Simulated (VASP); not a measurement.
# TlPt (P6/mmm) in VASP: single point with PBEsol

Aim: the single point of TlPt with PBEsol.

Everything below comes from runs of VASP 6.6.1. Logs are shortened: lines on timing, memory, paths and dates and some standing lists are left out, and cuts for length are marked.

### Step 1. The cell of the first run

It takes space group P6/mmm (No. 191, hexagonal). The conventional cell has a = 6.758 Å, b = 6.758 Å, c = 3.852 Å, α = 90.00°, β = 90.00°, γ = 120.00°. Tl (site symmetry mmm) has 6 Pt at 2.74 to 3.38 Å and 4 Tl at 3.38 Å within 3.6 Å. Pt (site symmetry 6/mmm) has 6 Tl at 3.38 Å and 14 Pt at 3.85 to 4.35 Å within 4.4 Å. Within 3.6 Å of Pt (site symmetry -6m2) lie 6 Tl at 2.74 Å.

### Step 2. Single point, PBEsol

The input, INCAR:

```
SYSTEM = TlPt
ALGO = Normal ; EDIFF = 1E-6
ENCUT = 500 ; GGA = PS
GGA_COMPAT = .False. ; ISIF = 2
ISMEAR = 0 ; LASPH = .True.
LCHARG = .False. ; LREAL = .False.
LWAVE = .False. ; NBANDS = 44
NELM = 120 ; PREC = Accurate
SIGMA = 0.1
```

The input, KPOINTS:

```
k-points
0
Gamma
  6 6 10
  0 0 0
```

The input, POSCAR:

```
TlPt
1.0
    6.7580001391      0.0000000000      0.0000000000
   -3.3790000695      5.8525997992      0.0000000000
    0.0000000000      0.0000000000      3.8517080000
Tl Pt
3 3
Direct
    0.0000000000      0.5000000000      0.0000000000
    0.5000000000      0.0000000000      0.0000000000
    0.5000000000      0.5000000000      0.0000000000
    0.0000000000      0.0000000000      0.0000000000
    0.6666666700      0.3333333300      0.5000000000
    0.3333333300      0.6666666700      0.5000000000
```

Potentials or basis: VASP PAW PBE potentials, release 64 (Tl_d, Pt).

On the command line:

```bash
> cat potpaw_PBE.64/Tl_d/POTCAR potpaw_PBE.64/Pt/POTCAR > POTCAR
> mpirun -np 1 vasp_std > vasp.out
```

OUTCAR:

```text
SYSTEM = TlPt
   EDIFF = 1E-6
   ENCUT = 500
   GGA = PS
   ISIF = 2
   ISMEAR = 0
   LASPH = .True.
   LREAL = .False.
   NELM = 120
   PREC = Accurate

 ion  position               nearest neighbor table
   1  0.000  0.500  0.000-   5 2.74   6 2.74   5 2.74   6 2.74   4 3.38   4 3.38   2 3.38   2 3.38
                             3 3.38   3 3.38
   2  0.500  0.000  0.000-   5 2.74   6 2.74   5 2.74   6 2.74   3 3.38   3 3.38   1 3.38   1 3.38
                             4 3.38   4 3.38
   3  0.500  0.500  0.000-   5 2.74   6 2.74   5 2.74   6 2.74   2 3.38   2 3.38   4 3.38   4 3.38
                             1 3.38   1 3.38
   4  0.000  0.000  0.000-   1 3.38   1 3.38   3 3.38   3 3.38   2 3.38   2 3.38
   5  0.667  0.333  0.500-   2 2.74   2 2.74   1 2.74   1 2.74   3 2.74   3 2.74
   6  0.333  0.667  0.500-   2 2.74   2 2.74   1 2.74   1 2.74   3 2.74   3 2.74

  LATTYP: Found a hexagonal cell.
 ALAT       =     6.7580001391
 C/A-ratio  =     0.5699479019

  Lattice vectors:

 A1 = (   6.7580001391,   0.0000000000,   0.0000000000)
 A2 = (  -3.3790000695,   5.8525997992,   0.0000000000)
 A3 = (   0.0000000000,   0.0000000000,   3.8517080000)

Analysis of symmetry for initial positions (statically):
=====================================================================
 Subroutine PRICEL returns:
 Original cell was already a primitive cell.

 Routine SETGRP: Setting up the symmetry group for a
 hexagonal supercell.

 Subroutine GETGRP returns: Found 24 space group operations
 (whereof 24 operations were pure point group operations)
 out of a pool of 24 trial point group operations.

The static configuration has the point symmetry D_6h.

Analysis of symmetry for dynamics (positions and initial velocities):
=====================================================================
 Subroutine PRICEL returns:
 Original cell was already a primitive cell.

 Routine SETGRP: Setting up the symmetry group for a
 hexagonal supercell.

 Subroutine GETGRP returns: Found 24 space group operations
 (whereof 24 operations were pure point group operations)
 out of a pool of 24 trial point group operations.

The dynamic configuration has the point symmetry D_6h.

 Subroutine INISYM returns: Found 24 space group operations
 (whereof 24 operations are pure point group operations),
 and found     1 'primitive' translations

----------------------------------------------------------------------------------------

                                     Primitive cell

  volume of cell :     152.3423

  direct lattice vectors                    reciprocal lattice vectors
     6.758000139  0.000000000  0.000000000     0.147972770  0.085432119  0.000000000
    -3.379000069  5.852599799  0.000000000     0.000000000  0.170864237  0.000000000
     0.000000000  0.000000000  3.851708000     0.000000000  0.000000000  0.259625081

  length of vectors
     6.758000139  6.758000139  3.851708000     0.170864237  0.170864237  0.259625081

  position of ions in fractional coordinates (direct lattice)
     0.000000000  0.500000000  0.000000000
     0.500000000  0.000000000  0.000000000
     0.500000000  0.500000000  0.000000000
     0.000000000  0.000000000  0.000000000
     0.666666670  0.333333330  0.500000000
     0.333333330  0.666666670  0.500000000

  ion indices of the primitive-cell ions
   primitive index   ion index
                 1           1
                 2           2
                 3           3
                 4           4
                 5           5
                 6           6

----------------------------------------------------------------------------------------

 KPOINTS: k-points

Automatic generation of k-mesh.
 Grid dimensions read from file:
 generate k-points for:    6    6   10

 Generating k-lattice:

  Cartesian coordinates                     Fractional coordinates (reciprocal lattice)
     0.024662128  0.014238686  0.000000000     0.166666667  0.000000000  0.000000000
     0.000000000  0.028477373  0.000000000     0.000000000  0.166666667  0.000000000
     0.000000000  0.000000000  0.025962508     0.000000000  0.000000000  0.100000000

  Length of vectors
     0.028477373  0.028477373  0.025962508

  Shift w.r.t. Gamma in fractional coordinates (k-lattice)
     0.000000000  0.000000000  0.000000000

 Subroutine IBZKPT returns following result:
 ===========================================

 Found     42 irreducible k-points:

 Following reciprocal coordinates:
            Coordinates               Weight
  0.000000  0.000000  0.000000      1.000000
  0.166667  0.000000  0.000000      6.000000
  0.333333 -0.000000  0.000000      6.000000
  0.500000  0.000000  0.000000      3.000000
  0.166667  0.166667  0.000000      6.000000
  0.333333  0.166667  0.000000     12.000000
[... 16 lines left out ...]
  0.166667  0.000000  0.300000     12.000000
  0.333333 -0.000000  0.300000     12.000000
 [... further k-points ...]
   k-points           NKPTS =     42   k-points in BZ     NKDIM =     42   number of bands    NBANDS=     44
   number of dos      NEDOS =    301   number of ions     NIONS =      6
   total plane-waves  NPLWV =  70000
   dimension x,y,z NGX =    50 NGY =   50 NGZ =   28
   dimension x,y,z NGXF=   100 NGYF=  100 NGZF=   56
   ions per type =               3   3
   NGX,Y,Z   is equivalent  to a cutoff of  12.30, 12.30, 12.09 a.u.
   NGXF,Y,Z  is equivalent  to a cutoff of  24.60, 24.60, 24.17 a.u.
 SYSTEM =  TlPt
   PREC   = accura    normal or accurate (medium, high low for compatibility)
   ISTART =      0    job   : 0-new  1-cont  2-samecut
   ICHARG =      2    charge: 1-file 2-atom 10-const
   ISPIN  =      1    spin polarized calculation?
   LNONCOLLINEAR =      F non collinear calculations
   LSORBIT =      F    spin-orbit coupling
   LASPH  =      T    aspherical Exc in radial PAW
   ENCUT  =  500.0 eV  36.75 Ry    6.06 a.u.  12.32 12.32  7.02*2*pi/ulx,y,z
   NELM   =    120;   NELMIN=  2; NELMDL= -5     # of ELM steps
   EDIFF  = 0.1E-05   stopping-criterion for ELM
   LREAL  =      F    real-space projection
   EDIFFG = 0.1E-04   stopping-criterion for IOM
   NSW    =      0    number of steps for IOM
   IBRION =     -1    ionic relax: 0-MD 1-quasi-New 2-CG
   NFREE  =      0    steps in history (QN), initial steepest desc. (CG)
   ISIF   =      2    stress and relaxation
   ISYM   =      2    0-nonsym 1-usesym 2-fastsym
   POTIM  = 0.5000    time-step for ionic-motion
   TEBEG  =    0.0;   TEEND  =   0.0 temperature during run
   PSTRESS=    0.0 pullay stress
   NELECT =      69.0000    total number of electrons
   NUPDOWN=      -1.0000    fix difference up-down
   EMIN   =  10.00;   EMAX   =-10.00  energy-range for DOS
   EFERMI =   0.00;   METHOD = LEGACY
   ISMEAR =     0;   SIGMA  =   0.10  broadening in eV -4-tet -1-fermi 0-gaus
   EFERMI_NEDOS =   21; number of points for ismear=-14 and -15
   IALGO  =     38    algorithm
   IMIX   =      4    mixing-type and parameters
     AMIX     =   0.40;   BMIX     =  1.00
     AMIX_MAG =   1.60;   BMIX_MAG =  1.00
  volume/ion in A,a.u.               =      25.39       171.34
  Fermi-wavevector in a.u.,A,eV,Ry     =   1.257239  2.375837 21.506037  1.580649
  Thomas-Fermi vector in A             =   2.390907
   LORBIT       =      0    0 simple, 1 ext, 2 COOP (PROOUT), +10 PAW based schemes
   GGA     = PS    functional components
   LHFCALC =     F    Hartree Fock is set to
   AEXX    =    0.0000 exact exchange contribution
   IVDW    =     0    specifies the selected vdW correction
   LEPSILON=     F    determine dielectric tensor
   LRPA    =     F    only Hartree local field effects (RPA)
 non-spin polarized calculation
 Gauss-broadening in eV      SIGMA  =   0.10
  energy-cutoff  :      500.00
  volume of cell :      152.34
 maximum number of plane-waves:      3914
 NGX is ok and might be reduce to    50

 number of electron      68.9999973 magnetization

 Free energy of the ion-electron system (eV)
  ---------------------------------------------------
  ext. energy  EPLUGINS =         0.00000000
  ---------------------------------------------------
  free energy    TOTEN  =       -25.00645478 eV

  energy without entropy =      -24.98546612  energy(sigma->0) =      -24.99596045

 E-fermi :   5.5369     XC(G=0): -10.5952

 val. band max:        5.5135585113   @ k =   0.3333  -0.0000   0.4000
 cond. band min:       5.5573060891   @ k =   0.3333   0.1667   0.1000
 fundamental gap:      0.0437475779
 Fermi energy:         5.5368634641

 k-point     1 :       0.0000    0.0000    0.0000
  band No.  band energies     occupation
      1      -6.5010      2.00000
      2      -6.0086      2.00000
      3      -6.0086      2.00000
      4      -5.9650      2.00000
      5      -5.9650      2.00000
      6      -5.9542      2.00000
[... 36 lines left out ...]
     43      14.0838      0.00000
     44      14.0839      0.00000

 k-point     2 :       0.1667    0.0000    0.0000
  band No.  band energies     occupation
      1      -6.4444      2.00000
      2      -5.9993      2.00000
      3      -5.9685      2.00000
      4      -5.9612      2.00000
      5      -5.9578      2.00000
      6      -5.9513      2.00000
[... 36 lines left out ...]
     43      13.0171      0.00000
     44      13.9877      0.00000

 k-point     3 :       0.3333   -0.0000    0.0000
  band No.  band energies     occupation
      1      -6.3049      2.00000
      2      -5.9705      2.00000
      3      -5.9585      2.00000
      4      -5.9425      2.00000
      5      -5.9398      2.00000
      6      -5.8657      2.00000
[... 976 lines left out ...]
     43      11.7588      0.00000
     44      11.9302      0.00000

 k-point    24 :       0.3333   -0.0000    0.3000
  band No.  band energies     occupation
      1      -6.1829      2.00000
      2      -6.1572      2.00000
      3      -5.9362      2.00000
      4      -5.9212      2.00000
      5      -5.8711      2.00000
      6      -5.8121      2.00000
[... 36 lines left out ...]
     43      10.6645      0.00000
     44      11.7768      0.00000

 [... further k-points ...]

------------------------ aborting loop because EDIFF is reached ----------------------------------------

  FORCE on cell =-STRESS in cart. coord.  units (eV):
  Direction    XX          YY          ZZ          XY          YZ          ZX
  --------------------------------------------------------------------------------------
  -------------------------------------------------------------------------------------
  Total       -4.2812701     -4.2812701     -4.5372670     -0.0000000      0.0000000      0.0000000
  in kB      -45.0259447    -45.0259447    -47.7182539     -0.0000000      0.0000000      0.0000000
  external PRESSURE =     -45.9233811 kB  Pullay stress =       0.0000000 kB

 VOLUME and BASIS-vectors are now :
 -----------------------------------------------------------------------------
  energy-cutoff  :      500.00
  volume of cell :      152.34
      direct lattice vectors                 reciprocal lattice vectors
     6.758000139  0.000000000  0.000000000     0.147972770  0.085432119  0.000000000
    -3.379000069  5.852599799  0.000000000     0.000000000  0.170864237  0.000000000
     0.000000000  0.000000000  3.851708000     0.000000000  0.000000000  0.259625081

 POSITION                                       TOTAL-FORCE (eV/Angst)
 -----------------------------------------------------------------------------------
     -1.68950      2.92630      0.00000         0.000000      0.000000      0.000000
      3.37900      0.00000      0.00000         0.000000      0.000000      0.000000
      1.68950      2.92630      0.00000         0.000000      0.000000      0.000000
      0.00000      0.00000      0.00000         0.000000      0.000000      0.000000
      3.37900      1.95087      1.92585        -0.000000      0.000000     -0.000000
     -0.00000      3.90173      1.92585         0.000000      0.000000      0.000000
 -----------------------------------------------------------------------------------
    total drift:                               -0.000000      0.000000     -0.000000

  FREE ENERGIE OF THE ION-ELECTRON SYSTEM (eV)
  ---------------------------------------------------
  free  energy   TOTEN  =       -25.0064547772 eV

  energy  without entropy=      -24.9854661228  energy(sigma->0) =      -24.99596045
```

Wall time 2.8 min (1 thread of Intel Xeon 8481C, shared host); peak memory 0.38 GiB.

Results:

- Free energy: -25.0065 eV
- Pressure: -4.6 GPa
- Band gap on the k mesh: zero (an odd number of electrons rules out a gap without spin polarisation)

Levels at points of the mesh, in eV from the Fermi level:
```
           k point  band 31  band 32  band 33  band 34  band 35  band 36  band 37  band 38
(0.00, 0.00, 0.00)    -0.52    -0.52    -0.42    -0.42    -0.33    -0.28    -0.28     2.40
(0.50, 0.00, 0.00)    -1.21    -0.69    -0.56    -0.52     0.49     1.22     2.63     2.65
(0.00, 0.00, 0.50)    -0.85    -0.85    -0.39     0.89     0.89     0.99     0.99     1.04
(0.50, 0.00, 0.50)    -1.15    -1.08    -0.70    -0.55     0.47     0.65     0.97     2.50
```

Caveat: the cell stands under tension; the PAW data sets were made with another functional, which shifts forces and pressure a little; spin-orbit coupling is left out, which moves the levels of the heavy elements.

The gap in the log of VASP goes by the Fermi energy; the results here count the filled bands.